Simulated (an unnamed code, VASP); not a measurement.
**One calculation of CaF2, two programs**

Contents of INCAR:

```
ALGO = Normal
EDIFF = 1E-6
ENCUT = 600
GGA = PE
GGA_COMPAT = False
ISIF = 2
ISMEAR = 0
LASPH = True
LCHARG = False
LREAL = False
LWAVE = False
NBANDS = 19
NELM = 120
PREC = Accurate
SIGMA = 0.05
```

File KPOINTS:

```
k-points
0
Gamma
  8 8 8
```

The input POSCAR:

```
CaF2
1.0
    0.0000000000      2.7312500000      2.6220000000
    2.7312500000      0.0000000000      2.6220000000
    2.7312500000      2.7312500000      0.0000000000
Ca F
1 2
Direct
    0.0000000000      0.0000000000      0.0000000000
    0.2500000000      0.2500000000      0.2500000000
    0.7500000000      0.7500000000      0.7500000000
```

Input for the unnamed code:

```yaml
crystal:
  lattice:
    - [0.0, 2.73125, 2.622]
    - [2.73125, 0.0, 2.622]
    - [2.73125, 2.73125, 0.0]
  atoms:
    - { symbol: Ca, position: [0.0, 0.0, 0.0] }
    - { symbol: F, position: [0.25, 0.25, 0.25] }
    - { symbol: F, position: [0.75, 0.75, 0.75] }
basis:
  ecutwfc: 420
kpoints:
  mp_grid: { grid: [8, 8, 8] }
hamiltonian:
  xc: pbe
scf:
  occupations: { method: gaussian, width: 0.05 }
output:
  forces: true
  stress: true
  eigenvalues: true
```

Change from the starting cell: strain +0.000 along x and y, -0.040 along z, atoms carried along.

Alike in both runs: task single point; functional PBE; k mesh 8 × 8 × 8; occupations gaussian, width 0.05 eV; no spin polarisation.

|  | VASP | unnamed code |
| --- | --- | --- |
| version | VASP 6.6.1 | unnamed code |
| potentials or method | VASP PAW PBE potentials, release 64 (Ca_sv, F), cutoff 600 eV | scalar-relativistic, plane waves, PAW |
| valence electrons in the cell | 24 | 24 |

The unnamed code gave:

| Property | Result |
| --- | --- |
| gap on the k mesh at the Fermi level (eV) | 7.34 |
| least direct gap on the mesh (eV) | 7.57 |
| pressure (GPa) | 6.1 |
| traceless stress, the component that is largest in VASP (GPa) | 3.35 |

Task: Which values does VASP return?

Result: gap on the k mesh at the Fermi level (eV): 7.32; least direct gap on the mesh (eV): 7.55; pressure (GPa): 6.4; traceless stress, the component that is largest in VASP (GPa): 3.32.

How long it took:

|  | unnamed code | VASP |
| --- | --- | --- |
| wall time | 3.9 s | not given |
| run on | 1 thread | 1 core |
| processor | not recorded | Intel Xeon 6455B |
| launch command | `dft run input.yaml --threads 1 --pin off --max-ram 1228MiB --backend cpu --events-out ev --progress --plain --runs-dir out` | `mpirun -np 1 vasp_std > vasp.out` |

Each time is that of a single run on a host shared with other jobs, which can slow it. A time includes anything else that the run computed. The unnamed code was a development build.
